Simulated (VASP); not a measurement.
# Rh: electric field gradients with r2SCAN

Crystal: Rh.

```
CELL_PARAMETERS angstrom
-1.51448 1.51448 1.51448
1.51448 -1.51448 1.51448
1.51448 1.51448 -1.51448
ATOMIC_POSITIONS crystal
Rh 0.00000 0.00000 0.00000
```

This isn't the form of Rh at room conditions, which is fcc.

| Quantity | Value |
| --- | --- |
| Program | VASP 6.6.1 |
| Task | electric field gradients |
| Functional | r2SCAN |
| Potentials or basis | VASP PAW PBE potentials, release 64 (Rh_sv_GW) |
| Cutoff | 510 eV |
| k mesh | 16 × 16 × 16 |
| Occupations | fermi-dirac, width 0.05 eV |
| Spin | no spin polarisation |
| Dipole correction | no |
| Further INCAR settings | ALGO = Normal; EDIFF = 1e-08; NBANDS = 14 |

* Pressure: 0.5 GPa
* Band gap on the k mesh: zero (an odd number of electrons rules out a gap without spin polarisation)
* Largest electric field gradient by atom: under 0.05 V/Å² on every atom

Levels at points of the mesh, in eV from the Fermi level:
```tsv
k point	band 5	band 6	band 7	band 8	band 9	band 10	band 11	band 12
(0.00, 0.00, 0.00)	-7.83	-2.98	-2.98	-2.98	-0.49	-0.49	19.14	19.14
(0.50, 0.00, 0.00)	-6.02	-4.56	-0.52	-0.11	1.56	1.73	9.96	15.26
(0.50, 0.50, 0.50)	-6.08	-6.08	1.20	1.20	1.20	10.11	10.11	10.11
```

Wall time 110 s on 1 thread of Intel(R) Xeon(R) Platinum 8259CL CPU @ 2.50GHz (Skylake/Cascade Lake), with other jobs on the host, peak memory 0.16 GiB.

Caveat: the PAW data sets were made with another functional, which shifts forces and pressure a little.
